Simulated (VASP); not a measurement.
# O: electric field gradients with PBE

The system is O.

```
O
1.0
     0.00000    2.20195    2.20195
     2.20195    0.00000    2.20195
     2.20195    2.20195    0.00000
O
2
Direct
  0.01135 0.01135 0.98865
  0.25000 0.25000 0.25000
```

This cell differs from its parent crystal: atom 1 (O) moved by [0.0, 0.0, 0.05] A.

| Property | Result |
| --- | --- |
| Program | VASP 6.6.1 |
| Task | electric field gradients |
| Functional | PBE |
| Potentials or basis | VASP PAW PBE potentials, release 64 (O) |
| Cutoff | 520 eV |
| k mesh | 13 × 13 × 13 |
| Occupations | fermi-dirac, width 0.03 eV |
| Spin | no spin polarisation |
| Dipole correction | no |
| Further INCAR settings | ALGO = Normal; EDIFF = 1e-08; NBANDS = 13 |

```yaml
Pressure: -0.5 GPa
Largest_force: 1.181 eV/Å
Band_gap_on_the_k_mesh: zero (bands 6 and 7 overlap by 0.99 eV)
Largest_electric_field_gradient_by_atom: O +46.4 V/Å²
```

Forces on the atoms (eV/Å):
```
O    0.000  0.000  1.181
O    0.000  0.000 -1.181
```

Stress tensor (GPa, compression positive):
```
-0.62 -8.44  0.00
-8.44 -0.62  0.00
 0.00  0.00 -0.13
```

Levels at points of the mesh, in eV from the Fermi level:
| k point | band 4 | band 5 | band 6 | band 7 | band 8 | band 9 |
| --- | --- | --- | --- | --- | --- | --- |
| (0.00, 0.00, 0.00) | -3.71 | -3.35 | -0.88 | -0.63 | -0.33 | 9.89 |

Electric field gradients, principal values (V/Å²):
```
atom   least   middle  greatest (by size)
 1 O  -2.377  -44.022              46.398
 2 O  -2.377  -44.019              46.396
```

Run time: 100 s on 1 thread of Intel Xeon 8481C, with other jobs on the host, peak memory 0.19 GiB.

Caveat: the cell differs from its parent crystal (atom 1 (O) moved by [0.0, 0.0, 0.05] A); without QUAD_EFG the Cq values of the log hold for a quadrupole moment of 1 mb, not for the nuclei; forces of over 1 eV/Å act on the atoms, so gaps and moduli don't describe the material at rest.
